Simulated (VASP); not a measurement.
# SnH in VASP: further runs, part 2 of 2

VASP 6.6.1. The steps go on from the part before.

## Step 4: Single point, PBE

This run uses another cell than the first one, of 15.62 Å³/atom.

INCAR reads:

```
PREC     = Accurate       # precision mode
ENCUT    = 500            # plane-wave cutoff, eV
EDIFF    = 1E-6           # SCF threshold, eV
ISMEAR   = 0              # smearing method
SIGMA    = 0.2            # smearing width, eV
LREAL    = F              # projectors in reciprocal space
LASPH    = T              # aspherical terms in the spheres
NELM     = 120            # most SCF steps
ALGO     = Normal         # electronic algorithm
ISIF     = 2              # what is computed and relaxed
LWAVE    = F              # write WAVECAR
LCHARG   = F              # write CHGCAR
GGA      = PE             # functional
NBANDS   = 14             # bands
GGA_COMPAT= F
```

KPOINTS reads:

```
Automatic mesh
0
Gamma
  6 6 6
```

POSCAR reads:

```
SnH
1.0
    3.1491807072      0.0000000000      0.0000000000
    0.0000000000      3.1491807072      0.0000000000
    0.0000000000      0.0000000000      3.1491807072
Sn H
1 1
Direct
    0.5000000000      0.5000000000      0.5000000000
    0.0000000000      0.0000000000      0.0000000000
```

Potentials or basis: VASP PAW PBE potentials, release 64 (Sn_d, H).

Run with:

```sh
$ cat potpaw_PBE.64/Sn_d/POTCAR potpaw_PBE.64/H/POTCAR > POTCAR
$ mpirun -np 1 vasp_std > vasp.out
```

OUTCAR:

```text
PREC = Accurate
   ENCUT = 500
   EDIFF = 1E-6
   ISMEAR = 0
   LREAL = F
   LASPH = T
   NELM = 120
   ISIF = 2
   GGA = PE

 ion  position               nearest neighbor table
   1  0.500  0.500  0.500-
   2  0.000  0.000  0.000-

  LATTYP: Found a simple cubic cell.
 ALAT       =     3.1491807072

  Lattice vectors:

 A1 = (   3.1491807072,   0.0000000000,   0.0000000000)
 A2 = (   0.0000000000,   3.1491807072,   0.0000000000)
 A3 = (   0.0000000000,   0.0000000000,   3.1491807072)

Analysis of symmetry for initial positions (statically):
=====================================================================
 Subroutine PRICEL returns:
 Original cell was already a primitive cell.

 Routine SETGRP: Setting up the symmetry group for a
 simple cubic supercell.

 Subroutine GETGRP returns: Found 48 space group operations
 (whereof 48 operations were pure point group operations)
 out of a pool of 48 trial point group operations.

The static configuration has the point symmetry O_h .

Analysis of symmetry for dynamics (positions and initial velocities):
[... 167 lines left out ...]
      4     -14.5033      2.00000
      5     -14.5033      2.00000
      6      -4.2575      2.00000
      7       8.1831      0.00000
      8      11.3374      0.00000
      9      11.3374      0.00000
     10      11.3374      0.00000
     11      14.8745      0.00000
     12      14.8745      0.00000
     13      26.1334      0.00000
     14      26.1334      0.00000
[... 309 lines left out ...]
      1     -14.6744      2.00000
      2     -14.6744      2.00000
      3     -14.6744      2.00000
      4     -14.4088      2.00000
      5     -14.4088      2.00000
      6       5.2817      2.00000
      7       5.4329      2.00000
      8       6.8138      1.75512
      9       6.8138      1.75512
     10       6.8138      1.75512
     11      11.6514      0.00000
     12      11.6514      0.00000
     13      11.6514      0.00000
     14      29.3795      0.00000

------------------------ aborting loop because EDIFF is reached ----------------------------------------

  FORCE on cell =-STRESS in cart. coord.  units (eV):
  Direction    XX          YY          ZZ          XY          YZ          ZX
  --------------------------------------------------------------------------------------
  -------------------------------------------------------------------------------------
  Total       -0.0619626     -0.0619626     -0.0619626      0.0000000      0.0000000     -0.0000000
  in kB       -3.1786873     -3.1786873     -3.1786873      0.0000000      0.0000000     -0.0000000
  external PRESSURE =      -3.1786873 kB  Pullay stress =       0.0000000 kB

 VOLUME and BASIS-vectors are now :
 -----------------------------------------------------------------------------
  energy-cutoff  :      500.00
  volume of cell :       31.23
      direct lattice vectors                 reciprocal lattice vectors
     3.149180707  0.000000000  0.000000000     0.317542908  0.000000000  0.000000000
     0.000000000  3.149180707  0.000000000     0.000000000  0.317542908  0.000000000
     0.000000000  0.000000000  3.149180707     0.000000000  0.000000000  0.317542908

 POSITION                                       TOTAL-FORCE (eV/Angst)
 -----------------------------------------------------------------------------------
      1.57459      1.57459      1.57459         0.000000      0.000000      0.000000
      0.00000      0.00000      0.00000         0.000000      0.000000      0.000000
 -----------------------------------------------------------------------------------
    total drift:                                0.000000     -0.000000     -0.000000

  FREE ENERGIE OF THE ION-ELECTRON SYSTEM (eV)
  ---------------------------------------------------
  free  energy   TOTEN  =        -5.9168446798 eV

  energy  without entropy=       -5.8787619001  energy(sigma->0) =       -5.89780329
```

OSZICAR:

```text
N       E                     dE             d eps       ncg     rms          rms(c)
DAV:   1     0.800462793130E+02    0.80046E+02   -0.69810E+03   566   0.141E+03
DAV:   2    -0.674645004710E+00   -0.80721E+02   -0.78161E+02   572   0.321E+02
DAV:   3    -0.602537183228E+01   -0.53507E+01   -0.53315E+01   680   0.684E+01
DAV:   4    -0.613862177507E+01   -0.11325E+00   -0.11323E+00   710   0.107E+01
DAV:   5    -0.614217396480E+01   -0.35522E-02   -0.35521E-02   686   0.191E+00    0.250E+00
DAV:   6    -0.592798323085E+01    0.21419E+00   -0.24838E-01   706   0.422E+00    0.882E-01
DAV:   7    -0.591695732206E+01    0.11026E-01   -0.55768E-02   694   0.123E+00    0.385E-01
DAV:   8    -0.591747818599E+01   -0.52086E-03   -0.80816E-03   706   0.923E-01    0.114E-01
DAV:   9    -0.591683369471E+01    0.64449E-03   -0.12198E-03   678   0.339E-01    0.383E-02
DAV:  10    -0.591684566407E+01   -0.11969E-04   -0.14198E-04   752   0.101E-01    0.186E-02
DAV:  11    -0.591684850550E+01   -0.28414E-05   -0.31252E-06   624   0.183E-02    0.135E-02
DAV:  12    -0.591684453095E+01    0.39746E-05   -0.11604E-05   724   0.156E-02    0.154E-03
DAV:  13    -0.591684467980E+01   -0.14885E-06   -0.87083E-07   442   0.552E-03
   1 F= -.59168447E+01 E0= -.58978033E+01  d E =-.380828E-01
```

stdout:

```text
POSCAR found type information on POSCAR SnH
 POSCAR found :  2 types and       2 ions
 scaLAPACK will be used
 LDA part: xc-table for (Slater+PW92), standard interpolation
 POSCAR, INCAR and KPOINTS ok, starting setup
 FFT: planning ... GRIDC
 FFT: planning ... GRID_SOFT
 FFT: planning ... GRID
 WAVECAR not read
 entering main loop
```

Wall time 7.7 s (1 thread of Intel Xeon 8481C, shared host); peak memory 0.14 GiB.

What came out:

* Free energy: -5.9168 eV
* Pressure: -0.3 GPa
* Band gap on the k mesh: zero (an odd number of electrons rules out a gap without spin polarisation)

Caveat: spin-orbit coupling is left out, which moves the levels of the heavy elements; an odd number of electrons without spin polarisation forces a metal; a magnetic or distorted state may lie lower.

## Step 5: Summary

| cell | k mesh | gap on the mesh (eV) | pressure (GPa) |
| --- | --- | --- | --- |
| a = 3.135 Å, 2 atoms | 6 × 6 × 6 | none | 0.4 |
| a = 3.110, b = 3.110, c = 3.147 Å, 2 atoms | 7 × 7 × 6 | none | 0.3 |
| a = 3.149 Å, 2 atoms | 6 × 6 × 6 | none | -0.3 |

Alike in all rows: task single point; level PBE; potentials or basis VASP PAW PBE potentials, release 64 (Sn_d, H); no spin polarisation; cutoff (eV) 500; smearing gaussian 0.2 eV.

Caveats: spin-orbit coupling is left out, which moves the levels of the heavy elements; an odd number of electrons without spin polarisation forces a metal; a magnetic or distorted state may lie lower.

Total energies depend on the potentials used, so only differences within one code and one set of settings carry meaning.
